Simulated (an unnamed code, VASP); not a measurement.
WSe2: VASP beside the unnamed code

POSCAR

```
WSe2
1.0
    3.3143636060      0.0000000000      0.0000000000
   -1.6571818030      2.8703230802      0.0000000000
    0.0000000000      0.0000000000     16.6586759938
W Se
1 2
Direct
    0.0000000000      0.0000000000      0.0052525183
    0.3333333333      0.6666666667      0.0997031696
    0.3333333333      0.6666666667      0.9002968304
```

File INCAR.step1:

```
SYSTEM = WSe2
  PREC = Accurate
  ENCUT = 520
  ISMEAR = 0
  SIGMA = 0.05
  LREAL = .False.
  LASPH = .True.
  NELM = 60
  NBANDS = 20
  GGA = PE
  ALGO = Normal
  EDIFF = 1E-4
  LWAVE = .True.
  LCHARG = .False.
```

File INCAR.step2:

```
SYSTEM = WSe2
  PREC = Accurate
  ENCUT = 520
  EDIFF = 1E-6
  ISMEAR = 0
  SIGMA = 0.05
  LREAL = .False.
  LASPH = .True.
  NELM = 60
  ALGO = Normal
  ISIF = 2
  LWAVE = .False.
  LCHARG = .True.
  METAGGA = R2SCAN
  LMIXTAU = .True.
  LELF = .True.
  LVHAR = .True.
  NBANDS = 20
  ISTART = 1
```

KPOINTS

```
regular mesh
0
Gamma
  12 12 2
  0 0 0
```

Input for the unnamed code:

```yaml
crystal:
  lattice:
    - [3.314363606, 0.0, 0.0]
    - [-1.657181803, 2.8703230802, 0.0]
    - [0.0, 0.0, 16.6586759938]
  atoms:
    - { symbol: W, position: [0.0, 0.0, 0.0052525183] }
    - { symbol: Se, position: [0.3333333333, 0.6666666667, 0.0997031696] }
    - { symbol: Se, position: [0.3333333333, 0.6666666667, 0.9002968304] }
basis:
  ecutwfc: 500
kpoints:
  mp_grid: { grid: [12, 12, 2] }
hamiltonian:
  xc: r2scan
scf:
  occupations: { method: gaussian, width: 0.05 }
output:
  forces: true
  stress: true
  eigenvalues: true
```

Change from the starting cell: all W atoms moved +0.087 Å, as atom 1 along Cartesian [0 0 1].

Alike in both runs: task single point; functional r2SCAN; k mesh 12 × 12 × 2; occupations gaussian, width 0.05 eV; no spin polarisation.

|  | VASP | unnamed code |
| --- | --- | --- |
| version | VASP 6.6.1 | unnamed code |
| potentials or method | VASP PAW PBE potentials, release 64 (W_sv, Se) | scalar-relativistic, plane waves, PAW |
| plane-wave cutoff (eV) | 520 | 500 |
| valence electrons in the cell | 26 | 46 |

|  | VASP | unnamed code | unnamed code less VASP |
| --- | --- | --- | --- |
| gap on the k mesh at the Fermi level (eV) | 1.65 | 1.65 | +0.002 |
| least direct gap on the mesh (eV) | 1.65 | 1.65 | +0.002 |
| rms of the force components (eV/Å) | 1.066 | 1.060 | -0.0056 |

VASP's potentials were made for PBE, not for r2SCAN. Atom by atom the forces differ by 0.022 eV/Å (rms over components). VASP's potentials hold 26 valence electrons a cell and the unnamed code's 46, so a difference there can come from the potentials and not from the codes.

Spin-orbit coupling is off throughout.

Run times:

|  | VASP | unnamed code |
| --- | --- | --- |
| wall time | not given | 63 s |
| run on | 1 core | 1 thread |
| processor | virtual AMD Turin | Intel Xeon at 2.5 GHz (Skylake/Cascade Lake) |
| launch command | `mpirun -np 1 vasp_std > vasp.out` | `dft run input.yaml --threads 1 --pin off --max-ram 2560MiB --backend cpu --events-out ev --progress --plain --runs-dir out` |

Each run was timed once on a host shared with other jobs, which can slow it. A time includes anything else that the run computed. The unnamed code was a development build. These times show the scale of the cost.
